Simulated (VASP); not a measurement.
Here is a VASP 6.6.1 calculation.

The input INCAR:

```
ALGO = Normal
EDIFF = 1E-6
ENCUT = 600
GGA_COMPAT = False
ISIF = 2
ISMEAR = 0
LASPH = True
LCHARG = True
LELF = True
LREAL = False
LVHAR = True
LWAVE = False
NBANDS = 15
NELM = 120
PREC = Accurate
SIGMA = 0.02
```

KPOINTS

```
k-points
0
Gamma
  6 6 6
```

File POSCAR:

```
SrO
1.0
    0.0000000000      2.5366633203      2.5070206716
    2.5366633203      0.0000000000      2.5070206716
    2.5366633203      2.5366633203      0.0000000000
Sr O
1 1
Direct
    0.0000000000      0.0000000000      0.0000000000
    0.5000000000      0.5000000000      0.5000000000
```

Potentials or basis: VASP PAW LDA potentials, release 64 (Sr_sv, O).

Command:

```sh
$ cat potpaw_LDA.64/Sr_sv/POTCAR potpaw_LDA.64/O/POTCAR > POTCAR
$ mpirun -np 1 vasp_std > vasp.out
```

Q: Estimate the pressure.

A: 1.5 GPa.

Q: Estimate the band gap on the k mesh.

A: 2.99 eV (least direct gap 3.07 eV).

Stress tensor (GPa, compression positive):
```
0.78 0.00 0.00
0.00 0.78 0.00
0.00 0.00 2.85
```

Caveat: the cell differs from its parent crystal (strained cell). A k mesh can miss the band edges.

Timing: the LDA single point behind this (2 atoms in its input) took 16 s on one MPI rank of Intel Xeon 8481C. The host was shared with other jobs, which can slow a run.
